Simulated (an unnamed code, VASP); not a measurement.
**Two plane-wave programs on CsI**

```
CELL_PARAMETERS angstrom
4.74462 0.00000 0.00000
0.00000 4.74462 0.00000
0.00000 0.00000 4.74462
ATOMIC_POSITIONS crystal
Cs 0.00000 0.00000 0.00000
I 0.50000 0.50000 0.50000
```

Alike in both runs: task single point; functional PBEsol; k mesh 6 × 6 × 6; occupations gaussian, width 0.02 eV; no spin polarisation.

```csv
,VASP,unnamed code
version,VASP 6.6.1,unnamed code
potentials or method,"VASP PAW PBE potentials, release 64 (Cs_sv, I), cutoff 500 eV","scalar-relativistic, plane waves, PAW"
valence electrons in the cell,16,26
```

|  | VASP | unnamed code | unnamed code less VASP |
| --- | --- | --- | --- |
| gap on the k mesh at the Fermi level (eV) | 3.39 | 3.40 | +0.009 |
| least direct gap on the mesh (eV) | 3.49 | 3.50 | +0.007 |
| pressure (GPa) | -1.3 | -1.3 | -0.02 |

VASP's potentials were made for PBE, not for PBEsol. VASP's potentials hold 16 valence electrons a cell and the unnamed code's 26, so a difference there can come from the potentials and not from the codes.

Spin-orbit coupling is off throughout.

Time and hardware:

|  | VASP | unnamed code |
| --- | --- | --- |
| wall time | not given | 3.1 s |
| run on | 1 core | 1 thread |
| processor | Intel Xeon 8259CL | not recorded |
| launch command | `mpirun -np 1 vasp_std > vasp.out` | `dft run input.yaml --threads 1 --pin off --max-ram 1331MiB --backend cpu --events-out ev --progress --plain --runs-dir out` |

Each run was timed once on a host shared with other jobs, which can slow it. A time includes anything else that the run computed. The unnamed code was a development build.
